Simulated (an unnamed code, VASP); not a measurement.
## Two plane-wave programs on Cd

```xyz
1
Lattice="1.6311 0.9417 2.3819 -1.6311 0.9417 2.3819 0.0000 -1.8834 2.3819" Properties=species:S:1:pos:R:3 pbc="T T T"
Cd    0.0000    0.0000    3.5728
```

Alike in both runs: functional r2SCAN; k mesh 21 × 21 × 21; occupations gaussian, width 0.1 eV; no spin polarisation.

The unnamed code relaxed the structure, and its values are those at the end. VASP's run is a single point on that final structure, the one shown.

```csv
,VASP,unnamed code
version,VASP 6.6.1,unnamed code
potentials or method,"VASP PAW PBE potentials, release 64 (Cd)","scalar-relativistic, plane waves, PAW"
plane-wave cutoff (eV),550,500
valence electrons in the cell,12,20
```

|  | VASP | unnamed code | unnamed code less VASP |
| --- | --- | --- | --- |
| gap on the k mesh at the Fermi level (eV) | none | none | - |
| pressure (GPa) | 0.3 | 0.0 | -0.29 |

VASP's potentials were made for PBE, not for r2SCAN. A gap of «none» marks a metal or a gap that the smearing closes. VASP's potentials hold 12 valence electrons a cell and the unnamed code's 20, so a difference there can come from the potentials and not from the codes.
